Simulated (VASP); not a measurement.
# Nb in VASP: a series of runs

Runs on Nb. Level: PBEsol. Tasks: single point.

Everything below comes from runs of VASP 6.6.1. Logs are shortened: lines on timing, memory, paths and dates and some standing lists are left out, and cuts for length are marked.

### 1 The cell of the first run

The cell holds a slab with vacuum, 7 atoms: a = 3.271 Å, b = 2.832 Å, c = 29.876 Å, α = 90.00°, β = 90.00°, γ = 54.74°.

### 2 Single point, PBEsol

Input file INCAR:

```
PREC = Accurate
ENCUT = 400
EDIFF = 1E-6
ISMEAR = 1
SIGMA = 0.1
LREAL = F
LASPH = T
NELM = 120
ALGO = Normal
ISIF = 2
LWAVE = F
LCHARG = T
LDIPOL = T
IDIPOL = 3
DIPOL = 0.5 0.5 0.500
GGA = PS
LELF = T
LVHAR = T
LVACPOTAV = T
NBANDS = 54
GGA_COMPAT = F
NELMDL = -8
```

Input file KPOINTS:

```
Automatic mesh
0
Gamma
  9 9 1
```

Input file POSCAR:

```
Nb
1.0
    3.2706235890      0.0000000000      0.0000000000
    1.6353117940      2.3126801180      0.0000000000
    0.0000000000      0.0000000000     29.8760807110
Nb
7
Direct
    0.0000000000      0.0000000000      0.2677727403
    0.5000000000      1.0000000000      0.3451818268
    0.0000000000      0.0000000000      0.4225909134
    0.5000000000      1.0000000000      0.5000000000
    0.0000000000      0.0000000000      0.5774090866
    0.5000000000      1.0000000000      0.6548181732
    0.0000000000      0.0000000000      0.7322272597
```

Potentials or basis: VASP PAW PBE potentials, release 64 (Nb_sv).

Command:

```
$ cat potpaw_PBE.64/Nb_sv/POTCAR > POTCAR
$ mpirun -np 1 vasp_std > vasp.out
```

OUTCAR:

```text
PREC = Accurate
   ENCUT = 400
   EDIFF = 1E-6
   ISMEAR = 1
   LREAL = F
   LASPH = T
   NELM = 120
   ISIF = 2
   GGA = PS
   NELMDL = -8

 ion  position               nearest neighbor table
   1  0.000  0.000  0.268-   2 2.83   2 2.83
   2  0.500  0.000  0.345-   1 2.83   1 2.83   3 2.83   3 2.83
   3  0.000  0.000  0.423-   2 2.83   4 2.83   2 2.83   4 2.83
   4  0.500  0.000  0.500-   3 2.83   5 2.83   3 2.83   5 2.83
   5  0.000  0.000  0.577-   4 2.83   6 2.83   4 2.83   6 2.83
   6  0.500  0.000  0.655-   7 2.83   7 2.83   5 2.83   5 2.83
   7  0.000  0.000  0.732-   6 2.83   6 2.83

  LATTYP: Found a base centered orthorhombic cell.
 ALAT       =     3.2706235890
 B/A-ratio  =     1.4142135621
 C/A-ratio  =     9.1346741372

  Lattice vectors:

 A1 = (   1.6353117950,  -2.3126801180,   0.0000000000)
 A2 = (   1.6353117940,   2.3126801180,   0.0000000000)
 A3 = (   0.0000000000,   0.0000000000,  29.8760807110)

Analysis of symmetry for initial positions (statically):
=====================================================================
 Subroutine PRICEL returns:
 Original cell was already a primitive cell.

 Routine SETGRP: Setting up the symmetry group for a
 base centered orthorhombic supercell.

 Subroutine GETGRP returns: Found  8 space group operations
 (whereof  8 operations were pure point group operations)
 out of a pool of  8 trial point group operations.

The static configuration has the point symmetry D_2h.

Analysis of symmetry for dynamics (positions and initial velocities):
=====================================================================
 Subroutine PRICEL returns:
 Original cell was already a primitive cell.

 Routine SETGRP: Setting up the symmetry group for a
 base centered orthorhombic supercell.

 Subroutine GETGRP returns: Found  8 space group operations
 (whereof  8 operations were pure point group operations)
 out of a pool of  8 trial point group operations.

The dynamic configuration has the point symmetry D_2h.

 Subroutine INISYM returns: Found  8 space group operations
 (whereof  8 operations are pure point group operations),
 and found     1 'primitive' translations

----------------------------------------------------------------------------------------

                                     Primitive cell

  volume of cell :     225.9799

  direct lattice vectors                    reciprocal lattice vectors
     3.270623589  0.000000000  0.000000000     0.305752091 -0.216199377  0.000000000
     1.635311794  2.312680118  0.000000000     0.000000000  0.432398753  0.000000000
     0.000000000  0.000000000 29.876080711     0.000000000  0.000000000  0.033471593

  length of vectors
     3.270623589  2.832443114 29.876080711     0.374468305  0.432398753  0.033471593

  position of ions in fractional coordinates (direct lattice)
     0.000000000  0.000000000  0.267772740
     0.500000000  0.000000000  0.345181827
     0.000000000  0.000000000  0.422590913
     0.500000000  0.000000000  0.500000000
     0.000000000  0.000000000  0.577409087
     0.500000000  0.000000000  0.654818173
     0.000000000  0.000000000  0.732227260

  ion indices of the primitive-cell ions
   primitive index   ion index
                 1           1
                 2           2
                 3           3
                 4           4
                 5           5
                 6           6
                 7           7

----------------------------------------------------------------------------------------

 KPOINTS: Automatic mesh

Automatic generation of k-mesh.
 Grid dimensions read from file:
 generate k-points for:    9    9    1

 Generating k-lattice:

  Cartesian coordinates                     Fractional coordinates (reciprocal lattice)
     0.033972455 -0.024022153  0.000000000     0.111111111 -0.000000000  0.000000000
     0.000000000  0.048044306  0.000000000     0.000000000  0.111111111  0.000000000
     0.000000000  0.000000000  0.033471593     0.000000000  0.000000000  1.000000000

  Length of vectors
     0.041607589  0.048044306  0.033471593

  Shift w.r.t. Gamma in fractional coordinates (k-lattice)
     0.000000000  0.000000000  0.000000000

 Subroutine IBZKPT returns following result:
 ===========================================

 Found     25 irreducible k-points:

 Following reciprocal coordinates:
            Coordinates               Weight
  0.000000  0.000000  0.000000      1.000000
  0.111111  0.000000  0.000000      4.000000
  0.222222  0.000000  0.000000      4.000000
  0.333333  0.000000  0.000000      4.000000
  0.444444  0.000000  0.000000      4.000000
  0.000000  0.111111  0.000000      2.000000
[... 16 lines left out ...]
 -0.111111  0.333333  0.000000      4.000000
  0.000000  0.444444  0.000000      2.000000
   k-points           NKPTS =     25   k-points in BZ     NKDIM =     25   number of bands    NBANDS=     54
   number of dos      NEDOS =    301   number of ions     NIONS =      7
   total plane-waves  NPLWV =  84672
   dimension x,y,z NGX =    24 NGY =   18 NGZ =  196
   dimension x,y,z NGXF=    48 NGYF=   36 NGZF=  392
   ions per type =               7
   NGX,Y,Z   is equivalent  to a cutoff of  12.20, 10.56, 10.91 a.u.
   NGXF,Y,Z  is equivalent  to a cutoff of  24.40, 21.13, 21.81 a.u.
 SYSTEM =  unknown system
   PREC   = accura    normal or accurate (medium, high low for compatibility)
   ISTART =      0    job   : 0-new  1-cont  2-samecut
   ICHARG =      2    charge: 1-file 2-atom 10-const
   ISPIN  =      1    spin polarized calculation?
   LNONCOLLINEAR =      F non collinear calculations
   LSORBIT =      F    spin-orbit coupling
   LASPH  =      T    aspherical Exc in radial PAW
   ENCUT  =  400.0 eV  29.40 Ry    5.42 a.u.   5.33  4.62 48.72*2*pi/ulx,y,z
   NELM   =    120;   NELMIN=  2; NELMDL= -8     # of ELM steps
   EDIFF  = 0.1E-05   stopping-criterion for ELM
   LREAL  =      F    real-space projection
   EDIFFG = 0.1E-04   stopping-criterion for IOM
   NSW    =      0    number of steps for IOM
   IBRION =     -1    ionic relax: 0-MD 1-quasi-New 2-CG
   NFREE  =      0    steps in history (QN), initial steepest desc. (CG)
   ISIF   =      2    stress and relaxation
   ISYM   =      2    0-nonsym 1-usesym 2-fastsym
   POTIM  = 0.5000    time-step for ionic-motion
   TEBEG  =    0.0;   TEEND  =   0.0 temperature during run
   PSTRESS=    0.0 pullay stress
   NELECT =      91.0000    total number of electrons
   NUPDOWN=      -1.0000    fix difference up-down
   EMIN   =  10.00;   EMAX   =-10.00  energy-range for DOS
   EFERMI =   0.00;   METHOD = LEGACY
   ISMEAR =     1;   SIGMA  =   0.10  broadening in eV -4-tet -1-fermi 0-gaus
   EFERMI_NEDOS =   21; number of points for ismear=-14 and -15
   IALGO  =     38    algorithm
   IMIX   =      4    mixing-type and parameters
     AMIX     =   0.40;   BMIX     =  1.00
     AMIX_MAG =   1.60;   BMIX_MAG =  1.00
  volume/ion in A,a.u.               =      32.28       217.86
  Fermi-wavevector in a.u.,A,eV,Ry     =   1.208923  2.284534 19.884851  1.461495
  Thomas-Fermi vector in A             =   2.344516
   LORBIT       =      0    0 simple, 1 ext, 2 COOP (PROOUT), +10 PAW based schemes
   GGA     = PS    functional components
   LHFCALC =     F    Hartree Fock is set to
   AEXX    =    0.0000 exact exchange contribution
   IVDW    =     0    specifies the selected vdW correction
   LEPSILON=     F    determine dielectric tensor
   LRPA    =     F    only Hartree local field effects (RPA)
 non-spin polarized calculation
 Methfessel and Paxton  Order N= 1 SIGMA  =   0.10
  energy-cutoff  :      400.00
  volume of cell :      225.98
 maximum number of plane-waves:      4163
 NGX is ok and might be reduce to    24

 dipolmoment           0.000000      0.000000     -0.000000 electrons x Angstroem

 number of electron      90.9999994 magnetization

 dipolmoment           0.000000      0.000000      0.000000 electrons x Angstroem

 Free energy of the ion-electron system (eV)
  ---------------------------------------------------
  ext. energy  EPLUGINS =         0.00000000
  ---------------------------------------------------
  free energy    TOTEN  =       -74.44479048 eV

  energy without entropy =      -74.44406212  energy(sigma->0) =      -74.44454769

 E-fermi :   4.2233     XC(G=0):  -7.6536

 val. band max:        4.2226869373   @ k =  -0.2222   0.2222   0.0000
 cond. band min:       4.2338021783   @ k =  -0.4444   0.1111   0.0000
 fundamental gap:      0.0111152410
 Fermi energy:         4.2233254982

 k-point     1 :       0.0000    0.0000    0.0000
  band No.  band energies     occupation
      1     -50.2626      2.00000
      2     -50.2625      2.00000
      3     -49.9999      2.00000
      4     -49.9757      2.00000
      5     -49.9053      2.00000
      6     -49.8222      2.00000
[... 46 lines left out ...]
     53       6.2656      0.00000
     54       6.8875      0.00000

 k-point     2 :       0.1111    0.0000    0.0000
  band No.  band energies     occupation
      1     -50.2449      2.00000
      2     -50.2449      2.00000
      3     -49.9785      2.00000
      4     -49.9574      2.00000
      5     -49.8894      2.00000
      6     -49.8099      2.00000
[... 46 lines left out ...]
     53       6.2865      0.00000
     54       6.6934      0.00000

 k-point     3 :       0.2222    0.0000    0.0000
  band No.  band energies     occupation
      1     -50.1999      2.00000
      2     -50.1999      2.00000
      3     -49.9228      2.00000
      4     -49.9102      2.00000
      5     -49.8473      2.00000
      6     -49.7792      2.00000
[... 46 lines left out ...]
     53       6.8160      0.00000
     54       6.8431      0.00000
[... 1084 lines left out ...]
 k-point    23 :      -0.1111    0.3333    0.0000
  band No.  band energies     occupation
      1     -50.0517      2.00000
      2     -50.0517      2.00000
      3     -49.7675      2.00000
      4     -49.7589      2.00000
      5     -49.6974      2.00000
      6     -49.6364      2.00000
[... 46 lines left out ...]
     53       6.9369      0.00000
     54       6.9421      0.00000

 k-point    24 :       0.0000    0.4444    0.0000
  band No.  band energies     occupation
      1     -50.0288      2.00000
      2     -50.0288      2.00000
      3     -49.7455      2.00000
      4     -49.7360      2.00000
      5     -49.6741      2.00000
      6     -49.6113      2.00000
[... 46 lines left out ...]
     53       7.3857      0.00000
     54       7.9215      0.00000

 [... further k-points ...]

------------------------ aborting loop because EDIFF is reached ----------------------------------------

  FORCE on cell =-STRESS in cart. coord.  units (eV):
  Direction    XX          YY          ZZ          XY          YZ          ZX
  --------------------------------------------------------------------------------------
  -------------------------------------------------------------------------------------
  Total       -4.3703110     -5.7520079     -2.5412429      0.0000000      0.0000000      0.0000000
  in kB      -30.9851194    -40.7812283    -18.0171880      0.0000000      0.0000000      0.0000000
  external PRESSURE =     -29.9278453 kB  Pullay stress =       0.0000000 kB

 VOLUME and BASIS-vectors are now :
 -----------------------------------------------------------------------------
  energy-cutoff  :      400.00
  volume of cell :      225.98
      direct lattice vectors                 reciprocal lattice vectors
     3.270623589  0.000000000  0.000000000     0.305752091 -0.216199377  0.000000000
     1.635311794  2.312680118  0.000000000     0.000000000  0.432398753  0.000000000
     0.000000000  0.000000000 29.876080711     0.000000000  0.000000000  0.033471593

 POSITION                                       TOTAL-FORCE (eV/Angst)
 -----------------------------------------------------------------------------------
      0.00000      0.00000      8.00000        -0.000000      0.000000      0.360757
      1.63531      0.00000     10.31268        -0.000000      0.000000     -0.333968
      0.00000      0.00000     12.62536         0.000000     -0.000000     -0.011184
      1.63531      0.00000     14.93804         0.000000      0.000000     -0.000000
      0.00000      0.00000     17.25072         0.000000      0.000000      0.011184
      1.63531      0.00000     19.56340        -0.000000     -0.000000      0.333968
      0.00000      0.00000     21.87608         0.000000     -0.000000     -0.360757
 -----------------------------------------------------------------------------------
    total drift:                                0.000000      0.000000     -0.000000

  FREE ENERGIE OF THE ION-ELECTRON SYSTEM (eV)
  ---------------------------------------------------
  free  energy   TOTEN  =       -74.4447904801 eV

  energy  without entropy=      -74.4440621208  energy(sigma->0) =      -74.44454769

 vacuum level on the upper side and lower side of the slab         8.886         8.886
```

Run time: 14 min. Hardware: 1 thread of Oxide Virtual Turin-like, shared host; peak memory 0.32 GiB.

What came out:

```
Free energy            : -74.4448 eV
Largest force          : 0.361 eV/Å
Band gap on the k mesh : zero (an odd number of electrons rules out a gap without spin polarisation)
```

Forces on the atoms (eV/Å):
```
Nb   0.000  0.000  0.361
Nb   0.000  0.000 -0.334
Nb   0.000  0.000 -0.011
Nb   0.000  0.000  0.000
Nb   0.000  0.000  0.011
Nb   0.000  0.000  0.334
Nb   0.000  0.000 -0.361
```

Levels at points of the mesh, in eV from the Fermi level:
```tsv
k point	band 41	band 42	band 43	band 44	band 45	band 46	band 47	band 48	band 49	band 50
(0.00, 0.00, 0.00)	-0.46	-0.40	-0.09	0.04	0.14	0.23	0.31	0.51	0.53	0.96
```

Caveat: the PAW data sets were made with another functional, which shifts forces and pressure a little.

(Part 1 of 2 ends here.)
